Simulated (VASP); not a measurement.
Here is a VASP 6.6.1 calculation.

Contents of INCAR:

```
SYSTEM = Cu6H
PREC = Accurate
ENCUT = 520
EDIFF = 1E-6
ISMEAR = 0
SIGMA = 0.1
LREAL = .False.
LASPH = .True.
NELM = 60
ALGO = Normal
ISIF = 2
LWAVE = .False.
LCHARG = .False.
LDIPOL = .True.
IDIPOL = 3
DIPOL = 0.5 0.5 0.297
GGA = PE
NBANDS = 80
```

Contents of KPOINTS:

```
Automatic mesh
0
Gamma
  5 5 1
  0 0 0
```

Contents of POSCAR:

```
Cu6H
1.0
    5.1332392722      0.0000000000      0.0000000000
    0.0000000000      5.1332392722      0.0000000000
    0.0000000000      0.0000000000     21.5289058579
Cu H
12 2
Direct
    0.2500000000      0.2500000000      0.1857967157
    0.2500000000      0.7500000000      0.1857967157
    0.7500000000      0.2500000000      0.1857967157
    0.7500000000      0.7500000000      0.1857967157
    0.0000000000      0.0000000000      0.2677566944
    0.0000000000      0.5000000000      0.2677566944
    0.5000000000      0.0000000000      0.2677566944
    0.5000000000      0.5000000000      0.2677566944
    0.2500000000      0.2500000000      0.3497114952
    0.2500000000      0.7500000000      0.3497114952
    0.7500000000      0.2500000000      0.3497114952
    0.7500000000      0.7500000000      0.3497114952
    0.1349654246      1.0000000000      0.4704793604
    0.3650345754      1.0000000000      0.4704793604
```

Potentials or basis: VASP PAW PBE potentials, release 64 (Cu, H).

The run is started by

```bash
$ cat potpaw_PBE.64/Cu/POTCAR potpaw_PBE.64/H/POTCAR > POTCAR
$ mpirun -np 1 vasp_std > vasp.out
```

Task: What does it give for the largest force?

Result: 4.395 eV/Å.

Task: What does it give for the band gap on the k mesh?

Result: Zero (bands 67 and 68 overlap by 1.12 eV).

Forces in eV/Å, atoms in the order of the input:
```
Cu   0.000 -0.001 -0.053
Cu   0.000  0.001 -0.053
Cu   0.000  0.000 -0.038
Cu   0.000  0.000 -0.038
Cu   0.013  0.000 -0.003
Cu   0.013  0.000  0.018
Cu  -0.013  0.000 -0.003
Cu  -0.013  0.000  0.018
Cu   0.000 -0.002  0.075
Cu   0.000  0.002  0.075
Cu   0.000  0.007  0.013
Cu   0.000 -0.007  0.013
H    4.395  0.000 -0.011
H   -4.395  0.000 -0.011
```

Timing: the PBE single point behind this (14 atoms in its input) took 21 min on one MPI rank of Intel Xeon Platinum 8488C (Sapphire Rapids). The host was shared with other jobs, which can slow a run.
